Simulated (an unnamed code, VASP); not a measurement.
## One calculation of MgCdTe3, two programs

File INCAR:

```
PREC = Accurate ; ENCUT = 600
EDIFF = 1E-7 ; ISMEAR = 0
SIGMA = 0.1 ; LREAL = False
LASPH = True ; NELM = 80
ALGO = Normal ; ISIF = 3
LWAVE = False ; LCHARG = False
GGA = PE ; IBRION = 2
NSW = 100 ; EDIFFG = -0.01
```

Contents of KPOINTS:

```
Automatic mesh
0
Gamma
  6 6 6
```

The input POSCAR:

```
MgCdTe3
1.0
    3.9639566165      2.2885914196      3.2472584038
   -3.9639566165      2.2885914196      3.2472584038
    0.0000000000     -4.5771828392      3.2472584038
Mg Cd Te
1 1 3
Direct
    0.5000000000      0.5000000000      0.5000000000
    0.0000000000      0.0000000000      0.0000000000
    0.1521744863      0.5000000000      0.8478255137
    0.8478255137      0.1521744863      0.5000000000
    0.5000000000      0.8478255137      0.1521744863
```

Input for the unnamed code:

```yaml
crystal:
  lattice:
    - [3.9639566165, 2.2885914196, 3.2472584038]
    - [-3.9639566165, 2.2885914196, 3.2472584038]
    - [0.0, -4.5771828392, 3.2472584038]
  atoms:
    - { symbol: Mg, position: [0.5, 0.5, 0.5] }
    - { symbol: Cd, position: [0.0, 0.0, 0.0] }
    - { symbol: Te, position: [0.1521744863, 0.5, 0.8478255137] }
    - { symbol: Te, position: [0.8478255137, 0.1521744863, 0.5] }
    - { symbol: Te, position: [0.5, 0.8478255137, 0.1521744863] }
basis:
  ecutwfc: 420
kpoints:
  mp_grid: { grid: [6, 6, 6] }
hamiltonian:
  xc: pbe
scf:
  occupations: { method: gaussian, width: 0.1 }
output:
  forces: true
  stress: true
  eigenvalues: true
relax:
  adjacent_minimum: "off"
  f_tol: 0.01
  max_steps: 80
  cell: { stress_tol: 0.05 }
```

Change from the starting cell: species swapped into the Ag3SI type (R32, No. 155).

Alike in both runs: task relaxation of cell and atoms; functional PBE; k mesh 6 × 6 × 6; occupations gaussian, width 0.1 eV; no spin polarisation.

```csv
,VASP,unnamed code
version,VASP 6.6.1,unnamed code
potentials or method,"VASP PAW PBE potentials, release 64 (Mg, Cd, Te)","scalar-relativistic, plane waves, PAW"
plane-wave cutoff (eV),600,420
valence electrons in the cell,32,78
```

```tsv
	VASP	unnamed code	unnamed code less VASP
gap on the k mesh at the Fermi level, each at its own relaxed structure (eV)	none	none	-
relaxed volume (Å³/atom)	35.40	35.35	-0.048
relaxed length of the cell vector where the two differ most in proportion (Å)	5.615	5.612	-0.0025
```

A gap of «none» marks a metal or a gap that the smearing closes. VASP's potentials hold 32 valence electrons a cell and the unnamed code's 78, so a difference there can come from the potentials and not from the codes.

Spin-orbit coupling is off throughout.

Time and hardware:

- unnamed code: 92 s of wall time on 1 thread of an Intel Xeon at 2.5 GHz (Skylake/Cascade Lake), started by `dft run input.yaml --threads 1 --pin off --max-ram 2560MiB --backend cpu --events-out ev --progress --plain --runs-dir out`.

Each time is that of a single run on a shared host, so it is rough. The unnamed code's time covers its whole relaxation, of 2 steps. The unnamed code was a development build. These times show the scale of the cost.
